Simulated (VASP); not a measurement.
A run of VASP 6.6.1:

Contents of INCAR:

```
PREC = Accurate
ENCUT = 520
EDIFF = 1E-6
ISMEAR = 0
SIGMA = 0.05
LREAL = Auto
LASPH = True
NELM = 150
ALGO = Normal
ISIF = 2
LWAVE = False
LCHARG = False
ISPIN = 2
MAGMOM = 3.5 3.5 3.5 3.5 3.5 3.5 3.5 3.5 3.5 3.5 3.5 3.5 3.5 3.5 3.5 3.5 3.5 3.5 3.5 3.5 3.5 3.5 3.5 3.5 3.5 3.5 3.5 3.5 3.5
LORBIT = 11
LMAXMIX = 4
GGA = PE
NBANDS = 212
LUSENCCL = False
```

The input KPOINTS:

```
Automatic mesh
0
Gamma
  4 4 4
```

Contents of POSCAR:

```
Mn
1.0
   -4.3194049185      4.3194049185      4.3194049185
    4.3194049185     -4.3194049185      4.3194049185
    4.3194049185      4.3194049185     -4.3194049185
Mn
29
Direct
    0.0000000000      0.0000000000      0.0000000000
    0.3689327371      0.3689327371      0.3689327371
    0.0000000000      0.0000000000      0.6310672629
    0.0000000000      0.6310672629      0.0000000000
    0.6310672629      0.0000000000      0.0000000000
    0.1770247113      0.8047122496      0.8047122496
    0.0000000000      0.3723124617      0.1952877504
    0.0000000000      0.1952877504      0.3723124617
    0.8229752887      0.6276875383      0.6276875383
    0.8047122496      0.1770247113      0.8047122496
    0.3723124617      0.0000000000      0.1952877504
    0.6276875383      0.8229752887      0.6276875383
    0.1952877504      0.0000000000      0.3723124617
    0.8047122496      0.8047122496      0.1770247113
    0.6276875383      0.6276875383      0.8229752887
    0.3723124617      0.1952877504      0.0000000000
    0.1952877504      0.3723124617      0.0000000000
    0.7113867025      0.3228299126      0.3228299126
    0.0000000000      0.3885567899      0.6771700874
    0.0000000000      0.6771700874      0.3885567899
    0.2886132975      0.6114432101      0.6114432101
    0.3228299126      0.7113867025      0.3228299126
    0.3885567899      0.0000000000      0.6771700874
    0.6114432101      0.2886132975      0.6114432101
    0.6771700874      0.0000000000      0.3885567899
    0.3228299126      0.3228299126      0.7113867025
    0.6114432101      0.6114432101      0.2886132975
    0.3885567899      0.6771700874      0.0000000000
    0.6771700874      0.3885567899      0.0000000000
```

Potentials or basis: VASP PAW PBE potentials, release 64 (Mn_pv).

Launch:

```sh
$ cat potpaw_PBE.64/Mn_pv/POTCAR > POTCAR
$ mpirun -np 1 vasp_std > vasp.out
```

Hardware: 1 × NVIDIA H100 80GB with 1 thread of AMD EPYC 7R13 Processor (Zen 3), on a shared host.

Task: Estimate the wall time of this run.

Result: Wall time 26 min on 1 × NVIDIA H100 80GB with 1 thread of AMD EPYC 7R13 Processor (Zen 3) (shared host), peak memory 1.9 GiB. Counts: scf iterations 38, k points 8.
